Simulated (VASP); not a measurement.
# Be3Se2S (Immm) in VASP: single point with PBE

Aim: the single point of Be3Se2S with PBE.

All numbers are computed with VASP 6.6.1; they aren't measurements. Logs are shortened: lines on timing, memory, paths and dates and some standing lists are left out, and cuts for length are marked.

## Step 1: The cell of the first run

It takes space group Immm (No. 71, orthorhombic). The conventional cell has a = 3.424 Å, b = 4.792 Å, c = 10.312 Å, α = 90.00°, β = 90.00°, γ = 90.00°. Within 3.2 Å of Be (site symmetry mm2) lie 2 S at 2.31 Å and 4 Se at 2.40 to 2.56 Å and 1 Be at 3.10 Å. Within 3.2 Å of Be (site symmetry mmm) lie 2 S at 2.40 Å and 4 Se at 2.41 Å. Se (site symmetry mm2) has 6 Be at 2.40 to 2.56 Å within 3.2 Å. S (site symmetry mmm) has 6 Be at 2.31 to 2.40 Å within 3.1 Å.

The cell was generated, and may not be a known phase.

## Step 2: Single point, PBE

File INCAR:

```
ALGO     = Normal         # electronic algorithm
EDIFF    = 1E-6           # SCF threshold, eV
ENCUT    = 600            # plane-wave cutoff, eV
GGA      = PE             # functional
GGA_COMPAT= False        
ISIF     = 2              # what is computed and relaxed
ISMEAR   = 0              # smearing method
LASPH    = True           # aspherical terms in the spheres
LCHARG   = True           # write CHGCAR
LELF     = True           # ELF
LREAL    = False          # projectors in reciprocal space
LVHAR    = True         
LWAVE    = False          # write WAVECAR
NBANDS   = 21             # bands
NELM     = 120            # most SCF steps
PREC     = Accurate       # precision mode
SIGMA    = 0.15           # smearing width, eV
```

File KPOINTS:

```
k-points
0
Gamma
  4 4 4
```

File POSCAR:

```
Be3Se2S
1.0
   -1.7120124838      2.3957518100      5.1560016814
    1.7120124838     -2.3957518100      5.1560016814
    1.7120124838      2.3957518100     -5.1560016814
Be Se S
3 2 1
Direct
    0.8495139467      0.3495139467      0.5000000000
    0.5000000000      0.0000000000      0.5000000000
    0.1504860533      0.6504860533      0.5000000000
    0.6646371702      0.6646371702      0.0000000000
    0.3353628298      0.3353628298      0.0000000000
    0.0000000000      0.0000000000      0.0000000000
```

Potentials or basis: VASP PAW PBE potentials, release 64 (Be, Se, S).

The run is started by

```sh
$ cat potpaw_PBE.64/Be/POTCAR potpaw_PBE.64/Se/POTCAR potpaw_PBE.64/S/POTCAR > POTCAR
$ mpirun -np 1 vasp_std > vasp.out
```

OUTCAR:

```text
EDIFF = 1E-6
   ENCUT = 600
   GGA = PE
   ISIF = 2
   ISMEAR = 0
   LASPH = True
   LREAL = False
   NELM = 120
   PREC = Accurate

 ion  position               nearest neighbor table
   1  0.850  0.350  0.500-   6 2.31   6 2.31   5 2.40   5 2.40   4 2.56   4 2.56
   2  0.500  0.000  0.500-   6 2.40   6 2.40   5 2.41   4 2.41   5 2.41   4 2.41
   3  0.150  0.650  0.500-   6 2.31   6 2.31   4 2.40   4 2.40   5 2.56   5 2.56
   4  0.665  0.665  0.000-   3 2.40   3 2.40   2 2.41   2 2.41   1 2.56   1 2.56
   5  0.335  0.335  0.000-   1 2.40   1 2.40   2 2.41   2 2.41   3 2.56   3 2.56
   6  0.000  0.000  0.000-   3 2.31   1 2.31   3 2.31   1 2.31   2 2.40   2 2.40

  LATTYP: Found a body centered orthorhombic cell.
 ALAT       =     3.4240249676
 B/A-ratio  =     1.3993775353
 C/A-ratio  =     3.0116612643

  Lattice vectors:

 A1 = (  -1.7120124838,   2.3957518100,   5.1560016814)
 A2 = (   1.7120124838,  -2.3957518100,   5.1560016814)
 A3 = (   1.7120124838,   2.3957518100,  -5.1560016814)

Analysis of symmetry for initial positions (statically):
=====================================================================
 Subroutine PRICEL returns:
 Original cell was already a primitive cell.

 Routine SETGRP: Setting up the symmetry group for a
 body centered orthorhombic supercell.

 Subroutine GETGRP returns: Found  8 space group operations
 (whereof  8 operations were pure point group operations)
 out of a pool of  8 trial point group operations.

The static configuration has the point symmetry D_2h.

Analysis of symmetry for dynamics (positions and initial velocities):
=====================================================================
 Subroutine PRICEL returns:
 Original cell was already a primitive cell.

 Routine SETGRP: Setting up the symmetry group for a
 body centered orthorhombic supercell.

 Subroutine GETGRP returns: Found  8 space group operations
 (whereof  8 operations were pure point group operations)
 out of a pool of  8 trial point group operations.

The dynamic configuration has the point symmetry D_2h.

 Subroutine INISYM returns: Found  8 space group operations
 (whereof  8 operations are pure point group operations),
 and found     1 'primitive' translations

----------------------------------------------------------------------------------------

                                     Primitive cell

  volume of cell :      84.5905

  direct lattice vectors                    reciprocal lattice vectors
    -1.712012484  2.395751810  5.156001681     0.000000000  0.208702754  0.096974367
     1.712012484 -2.395751810  5.156001681     0.292053945  0.000000000  0.096974367
     1.712012484  2.395751810 -5.156001681     0.292053945  0.208702754  0.000000000

  length of vectors
     5.937589310  5.937589310  5.937589310     0.230132282  0.307732895  0.358960090

  position of ions in fractional coordinates (direct lattice)
     0.849513947  0.349513947  0.500000000
     0.500000000  0.000000000  0.500000000
     0.150486053  0.650486053  0.500000000
     0.664637170  0.664637170  0.000000000
     0.335362830  0.335362830  0.000000000
     0.000000000  0.000000000  0.000000000

  ion indices of the primitive-cell ions
   primitive index   ion index
                 1           1
                 2           2
                 3           3
                 4           4
                 5           5
                 6           6

----------------------------------------------------------------------------------------

 KPOINTS: k-points

Automatic generation of k-mesh.
 Grid dimensions read from file:
 generate k-points for:    4    4    4

 Generating k-lattice:

  Cartesian coordinates                     Fractional coordinates (reciprocal lattice)
     0.000000000  0.052175688  0.024243592     0.250000000 -0.000000000  0.000000000
     0.073013486  0.000000000  0.024243592    -0.000000000  0.250000000  0.000000000
     0.073013486  0.052175688  0.000000000     0.000000000  0.000000000  0.250000000

  Length of vectors
     0.057533071  0.076933224  0.089740023

  Shift w.r.t. Gamma in fractional coordinates (k-lattice)
     0.000000000  0.000000000  0.000000000

 Subroutine IBZKPT returns following result:
 ===========================================

 Found     18 irreducible k-points:

 Following reciprocal coordinates:
            Coordinates               Weight
  0.000000  0.000000  0.000000      1.000000
  0.250000 -0.000000  0.000000      4.000000
  0.500000 -0.000000  0.000000      2.000000
 -0.000000  0.250000  0.000000      4.000000
  0.250000  0.250000  0.000000      8.000000
  0.500000  0.250000  0.000000      8.000000
[... 10 lines left out ...]
 -0.250000 -0.250000  0.250000      2.000000
  0.500000  0.500000  0.500000      1.000000
   k-points           NKPTS =     18   k-points in BZ     NKDIM =     18   number of bands    NBANDS=     21
   number of dos      NEDOS =    301   number of ions     NIONS =      6
   total plane-waves  NPLWV = 110592
   dimension x,y,z NGX =    48 NGY =   48 NGZ =   48
   dimension x,y,z NGXF=    96 NGYF=   96 NGZF=   96
   ions per type =               3   2   1
   NGX,Y,Z   is equivalent  to a cutoff of  13.44, 13.44, 13.44 a.u.
   NGXF,Y,Z  is equivalent  to a cutoff of  26.88, 26.88, 26.88 a.u.
 SYSTEM =  unknown system
   PREC   = accura    normal or accurate (medium, high low for compatibility)
   ISTART =      0    job   : 0-new  1-cont  2-samecut
   ICHARG =      2    charge: 1-file 2-atom 10-const
   ISPIN  =      1    spin polarized calculation?
   LNONCOLLINEAR =      F non collinear calculations
   LSORBIT =      F    spin-orbit coupling
   LASPH  =      T    aspherical Exc in radial PAW
   ENCUT  =  600.0 eV  44.10 Ry    6.64 a.u.  11.86 11.86 11.86*2*pi/ulx,y,z
   NELM   =    120;   NELMIN=  2; NELMDL= -5     # of ELM steps
   EDIFF  = 0.1E-05   stopping-criterion for ELM
   LREAL  =      F    real-space projection
   EDIFFG = 0.1E-04   stopping-criterion for IOM
   NSW    =      0    number of steps for IOM
   IBRION =     -1    ionic relax: 0-MD 1-quasi-New 2-CG
   NFREE  =      0    steps in history (QN), initial steepest desc. (CG)
   ISIF   =      2    stress and relaxation
   ISYM   =      2    0-nonsym 1-usesym 2-fastsym
   POTIM  = 0.5000    time-step for ionic-motion
   TEBEG  =    0.0;   TEEND  =   0.0 temperature during run
   PSTRESS=    0.0 pullay stress
   NELECT =      24.0000    total number of electrons
   NUPDOWN=      -1.0000    fix difference up-down
   EMIN   =  10.00;   EMAX   =-10.00  energy-range for DOS
   EFERMI =   0.00;   METHOD = LEGACY
   ISMEAR =     0;   SIGMA  =   0.15  broadening in eV -4-tet -1-fermi 0-gaus
   EFERMI_NEDOS =   21; number of points for ismear=-14 and -15
   IALGO  =     38    algorithm
   IMIX   =      4    mixing-type and parameters
     AMIX     =   0.40;   BMIX     =  1.00
     AMIX_MAG =   1.60;   BMIX_MAG =  1.00
  volume/ion in A,a.u.               =      14.10        95.14
  Fermi-wavevector in a.u.,A,eV,Ry     =   1.075733  2.032841 15.744693  1.157202
  Thomas-Fermi vector in A             =   2.211598
   LORBIT       =      0    0 simple, 1 ext, 2 COOP (PROOUT), +10 PAW based schemes
   GGA     = PE    functional components
   LHFCALC =     F    Hartree Fock is set to
   AEXX    =    0.0000 exact exchange contribution
   IVDW    =     0    specifies the selected vdW correction
   LEPSILON=     F    determine dielectric tensor
   LRPA    =     F    only Hartree local field effects (RPA)
 non-spin polarized calculation
 Gauss-broadening in eV      SIGMA  =   0.15
  energy-cutoff  :      600.00
  volume of cell :       84.59
 maximum number of plane-waves:      2841
   NGX = 23   NGY = 23   NGZ = 23

 number of electron      24.0000000 magnetization

 Free energy of the ion-electron system (eV)
  ---------------------------------------------------
  ext. energy  EPLUGINS =         0.00000000
  ---------------------------------------------------
  free energy    TOTEN  =       -24.29383201 eV

  energy without entropy =      -24.28864524  energy(sigma->0) =      -24.29123862

 E-fermi :   6.1092     XC(G=0): -10.3693

 val. band max:        6.0457551311   @ k =   0.5000   0.5000   0.5000
 cond. band min:       6.1789329384   @ k =  -0.0000   0.5000   0.0000
 fundamental gap:      0.1331778073
 Fermi energy:         6.1092314251

 k-point     1 :       0.0000    0.0000    0.0000
  band No.  band energies     occupation
      1      -9.2319      2.00000
      2      -6.6507      2.00000
      3      -6.5115      2.00000
      4       0.1592      2.00000
      5       0.2429      2.00000
      6       0.2760      2.00000
[... 13 lines left out ...]
     20      14.1338      0.00000
     21      14.1986      0.00000

 k-point     2 :       0.2500   -0.0000    0.0000
  band No.  band energies     occupation
      1      -8.8884      2.00000
      2      -7.0324      2.00000
      3      -6.8173      2.00000
      4      -0.9084      2.00000
      5      -0.3610      2.00000
      6       2.1622      2.00000
[... 13 lines left out ...]
     20      12.7645      0.00000
     21      13.4873      0.00000

 k-point     3 :       0.5000   -0.0000    0.0000
  band No.  band energies     occupation
      1      -7.9776      2.00000
      2      -7.9231      2.00000
      3      -7.2148      2.00000
      4      -1.3170      2.00000
      5       1.1187      2.00000
      6       1.2038      2.00000
[... 13 lines left out ...]
     20      12.6477      0.00000
     21      13.0223      0.00000
[... 313 lines left out ...]
 k-point    17 :      -0.2500   -0.2500    0.2500
  band No.  band energies     occupation
      1      -8.9887      2.00000
      2      -7.3500      2.00000
      3      -6.3097      2.00000
      4      -0.5081      2.00000
      5       0.5087      2.00000
      6       1.4002      2.00000
[... 13 lines left out ...]
     20      13.5071      0.00000
     21      13.6029      0.00000

 k-point    18 :       0.5000    0.5000    0.5000
  band No.  band energies     occupation
      1      -8.3979      2.00000
      2      -8.1907      2.00000
      3      -6.2929      2.00000
      4      -0.7956      2.00000
      5       1.8074      2.00000
      6       2.0991      2.00000
[... 13 lines left out ...]
     20      12.8965      0.00000
     21      13.4344      0.00000

------------------------ aborting loop because EDIFF is reached ----------------------------------------

  FORCE on cell =-STRESS in cart. coord.  units (eV):
  Direction    XX          YY          ZZ          XY          YZ          ZX
  --------------------------------------------------------------------------------------
  -------------------------------------------------------------------------------------
  Total        0.2621695      0.0716639     -0.0084702      0.0000000      0.0000000      0.0000000
  in kB        4.9655907      1.3573410     -0.1604292      0.0000000      0.0000000      0.0000000
  external PRESSURE =       2.0541675 kB  Pullay stress =       0.0000000 kB

 VOLUME and BASIS-vectors are now :
 -----------------------------------------------------------------------------
  energy-cutoff  :      600.00
  volume of cell :       84.59
      direct lattice vectors                 reciprocal lattice vectors
    -1.712012484  2.395751810  5.156001681     0.000000000  0.208702754  0.096974367
     1.712012484 -2.395751810  5.156001681     0.292053945  0.000000000  0.096974367
     1.712012484  2.395751810 -5.156001681     0.292053945  0.208702754  0.000000000

 POSITION                                       TOTAL-FORCE (eV/Angst)
 -----------------------------------------------------------------------------------
      0.00000      2.39575      3.60419        -0.000000      0.000000      0.047848
      0.00000      2.39575      0.00000        -0.000000     -0.000000      0.000000
      1.71201      0.00000      1.55181         0.000000     -0.000000     -0.047848
      0.00000      0.00000      6.85374         0.000000     -0.000000      0.062446
      0.00000      0.00000      3.45826        -0.000000      0.000000     -0.062446
      0.00000      0.00000      0.00000        -0.000000     -0.000000      0.000000
 -----------------------------------------------------------------------------------
    total drift:                                0.000000      0.000000     -0.000000

  FREE ENERGIE OF THE ION-ELECTRON SYSTEM (eV)
  ---------------------------------------------------
  free  energy   TOTEN  =       -24.2938320102 eV

  energy  without entropy=      -24.2886452387  energy(sigma->0) =      -24.29123862
```

Wall time 93 s (1 thread of Intel Xeon 8481C, shared host); peak memory 0.33 GiB.

What came out:

- Free energy: -24.2938 eV
- Pressure: 0.2 GPa
- Largest force: 0.062 eV/Å
- Band gap on the k mesh: 0.13 eV (least direct gap 0.28 eV)

Forces in eV/Å, atoms in the order of the input:
```
Be   0.000  0.000  0.048
Be   0.000  0.000  0.000
Be   0.000  0.000 -0.048
Se   0.000  0.000  0.062
Se   0.000  0.000 -0.062
S    0.000  0.000  0.000
```

Stress tensor (GPa, compression positive):
```
 0.50  0.00  0.00
 0.00  0.14  0.00
 0.00  0.00 -0.02
```

Caveat: the k points lie up to 0.48 Å⁻¹ apart; semilocal functionals underestimate gaps, and a narrow one can read as zero. A k mesh can miss the band edges.
